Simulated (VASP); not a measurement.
# Rb (P6_3/mmc) in VASP: single point with PBE

Aim: the single point of Rb with PBE.

Everything below comes from runs of VASP 6.6.1. Logs are shortened: lines on timing, memory, paths and dates and some standing lists are left out, and cuts for length are marked.

### Step 1. The cell of the first run

The structure is hexagonal, space group P6_3/mmc (No. 194). The conventional cell has a = 5.066 Å, b = 5.066 Å, c = 8.208 Å, α = 90.00°, β = 90.00°, γ = 120.00°.

This isn't the form of Rb at room conditions, which is bcc.

### Step 2. Single point, PBE, non-collinear spin, zero start, spin-orbit coupling

File INCAR:

```
PREC = Accurate
ENCUT = 520
EDIFF = 1E-6
ISMEAR = -1
SIGMA = 0.05
LREAL = F
LASPH = T
NELM = 150
ALGO = Normal
ISIF = 2
LWAVE = F
LCHARG = T
LNONCOLLINEAR = T
MAGMOM = 0 0 0 0 0 0
LORBIT = 11
LSORBIT = T
GGA_COMPAT = F
LORBMOM = T
GGA = PE
LVHAR = T
NBANDS = 30
```

File KPOINTS:

```
Automatic mesh
0
Gamma
  10 10 5
```

File POSCAR:

```
Rb
1.0
    5.0664732571      0.0000000000      0.0000000000
   -2.5332366285      4.3876945482      0.0000000000
    0.0000000000      0.0000000000      8.2076866765
Rb
2
Direct
    0.3333333333      0.6666666667      0.2500000000
    0.6666666667      0.3333333333      0.7500000000
```

Potentials or basis: VASP PAW PBE potentials, release 64 (Rb_sv).

The run is started by

```bash
cat potpaw_PBE.64/Rb_sv/POTCAR > POTCAR
mpirun -np 1 vasp_ncl > vasp.out
```

OUTCAR:

```text
PREC = Accurate
   ENCUT = 520
   EDIFF = 1E-6
   ISMEAR = -1
   LREAL = F
   LASPH = T
   NELM = 150
   ISIF = 2
   LNONCOLLINEAR = T
   LORBIT = 11
   LSORBIT = T
   GGA = PE

 ion  position               nearest neighbor table
   1  0.333  0.667  0.250-   2 5.04   2 5.04   2 5.04   2 5.04   2 5.04   2 5.04
   2  0.667  0.333  0.750-   1 5.04   1 5.04   1 5.04   1 5.04   1 5.04   1 5.04

  LATTYP: Found a hexagonal cell.
 ALAT       =     5.0664732571
 C/A-ratio  =     1.6200000000

  Lattice vectors:

 A1 = (   5.0664732571,   0.0000000000,   0.0000000000)
 A2 = (  -2.5332366285,   4.3876945482,   0.0000000000)
 A3 = (   0.0000000000,   0.0000000000,   8.2076866765)

Analysis of symmetry for initial positions (statically):
=====================================================================
 Subroutine PRICEL returns:
 Original cell was already a primitive cell.

 Routine SETGRP: Setting up the symmetry group for a
 hexagonal supercell.

 Subroutine GETGRP returns: Found 24 space group operations
 (whereof 12 operations were pure point group operations)
 out of a pool of 24 trial point group operations.

The static configuration has the point symmetry D_3d.
 The point group associated with its full space group is D_6h.

Analysis of symmetry for dynamics (positions and initial velocities):
=====================================================================
 Subroutine PRICEL returns:
 Original cell was already a primitive cell.

 Routine SETGRP: Setting up the symmetry group for a
 hexagonal supercell.

 Subroutine GETGRP returns: Found 24 space group operations
 (whereof 12 operations were pure point group operations)
 out of a pool of 24 trial point group operations.

The dynamic configuration has the point symmetry D_3d.
 The point group associated with its full space group is D_6h.

Analysis of structural, dynamic, and magnetic symmetry:
=====================================================================
 Subroutine PRICEL returns:
 Original cell was already a primitive cell.

 Routine SETGRP: Setting up the symmetry group for a
 hexagonal supercell.

 Subroutine GETGRP returns: Found 24 space group operations
 (whereof 12 operations were pure point group operations)
 out of a pool of 24 trial point group operations.

The overall configuration has the point symmetry D_3d.
 The point group associated with its full space group is D_6h.

 Subroutine INISYM returns: Found 24 space group operations
 (whereof 12 operations are pure point group operations),
 and found     1 'primitive' translations

[... 969 lines left out ...]
 -----------------------------------------------------------------------------------
    total drift:                               -0.000000      0.000000     -0.000000

  FREE ENERGIE OF THE ION-ELECTRON SYSTEM (eV)
  ---------------------------------------------------
  free  energy   TOTEN  =        -1.9345554116 eV

  energy  without entropy=       -1.9188132311  energy(sigma->0) =       -1.92668432

 orbital moment (x)

 # of ion     p       d       tot
 ----------------------------------------
  1         0.000   0.000   0.000
  2         0.000  -0.000   0.000
 ----------------------------------------
            0.000  -0.000   0.000

 orbital moment (y)

 # of ion     p       d       tot
 ----------------------------------------
  1         0.000   0.000   0.000
  2        -0.000  -0.000  -0.000
 ----------------------------------------
           -0.000  -0.000  -0.000

 orbital moment (z)

 # of ion     p       d       tot
 ----------------------------------------
  1         0.000   0.000   0.000
  2         0.000   0.000   0.000
 ----------------------------------------
            0.000   0.000   0.000

 Spin-Orbit-Coupling matrix elements

 Ion:    1  E_soc:     -0.0531157
 l=   1
     0.0000000    -0.0088525    -0.0088528
    -0.0088525     0.0000000    -0.0088525
    -0.0088528    -0.0088525     0.0000000
 l=   2
     0.0000000    -0.0000000     0.0000000    -0.0000000     0.0000000
    -0.0000000     0.0000000     0.0000000    -0.0000000    -0.0000000
     0.0000000     0.0000000     0.0000000     0.0000000     0.0000000
    -0.0000000    -0.0000000     0.0000000     0.0000000    -0.0000000
     0.0000000    -0.0000000     0.0000000    -0.0000000     0.0000000
 l=   3
     0.0000000     0.0000000     0.0000000     0.0000000     0.0000000     0.0000000     0.0000000
     0.0000000     0.0000000     0.0000000     0.0000000     0.0000000     0.0000000     0.0000000
     0.0000000     0.0000000     0.0000000     0.0000000     0.0000000     0.0000000     0.0000000
     0.0000000     0.0000000     0.0000000     0.0000000     0.0000000     0.0000000     0.0000000
     0.0000000     0.0000000     0.0000000     0.0000000     0.0000000     0.0000000     0.0000000
     0.0000000     0.0000000     0.0000000     0.0000000     0.0000000     0.0000000     0.0000000
     0.0000000     0.0000000     0.0000000     0.0000000     0.0000000     0.0000000     0.0000000

 Ion:    2  E_soc:     -0.0531157
 l=   1
     0.0000000    -0.0088525    -0.0088528
    -0.0088525     0.0000000    -0.0088525
    -0.0088528    -0.0088525     0.0000000
 l=   2
     0.0000000    -0.0000000     0.0000000    -0.0000000     0.0000000
    -0.0000000     0.0000000     0.0000000    -0.0000000    -0.0000000
     0.0000000     0.0000000     0.0000000     0.0000000     0.0000000
    -0.0000000    -0.0000000     0.0000000     0.0000000    -0.0000000
     0.0000000    -0.0000000     0.0000000    -0.0000000     0.0000000
 l=   3
     0.0000000     0.0000000     0.0000000     0.0000000     0.0000000     0.0000000     0.0000000
     0.0000000     0.0000000     0.0000000     0.0000000     0.0000000     0.0000000     0.0000000
     0.0000000     0.0000000     0.0000000     0.0000000     0.0000000     0.0000000     0.0000000
     0.0000000     0.0000000     0.0000000     0.0000000     0.0000000     0.0000000     0.0000000
     0.0000000     0.0000000     0.0000000     0.0000000     0.0000000     0.0000000     0.0000000
     0.0000000     0.0000000     0.0000000     0.0000000     0.0000000     0.0000000     0.0000000
     0.0000000     0.0000000     0.0000000     0.0000000     0.0000000     0.0000000     0.0000000

 total charge

# of ion       s       p       d       tot
------------------------------------------
    1        1.964   5.320   0.005   7.290
    2        1.964   5.320   0.005   7.290
--------------------------------------------------
tot          3.929  10.640   0.010  14.579

 magnetization (x)

# of ion       s       p       d       tot
------------------------------------------
    1       -0.000   0.000   0.000  -0.000
    2       -0.000   0.000   0.000  -0.000
--------------------------------------------------
tot         -0.000   0.000   0.000  -0.000

 magnetization (y)

# of ion       s       p       d       tot
------------------------------------------
    1        0.000   0.000   0.000   0.000
    2        0.000   0.000   0.000   0.000
--------------------------------------------------
tot          0.000   0.000   0.000   0.000

 magnetization (z)

# of ion       s       p       d       tot
------------------------------------------
    1        0.000   0.000   0.000   0.000
    2        0.000   0.000   0.000   0.000
--------------------------------------------------
tot          0.000   0.000   0.000   0.000
```

It took 12 min on 1 thread of AMD EPYC 7R13, shared host; peak memory 0.83 GiB.

Results:

```yaml
Free_energy: -1.9346 eV
Pressure: 0.0 GPa
Net_moment: 0.00 μB per cell
Valence_electrons_inside_the_program's_atomic_spheres: Rb 7.29
```

Moments on the atoms (μB; x, y, z):
```
Rb  0.00 0.00 0.00
Rb  0.00 0.00 0.00
```
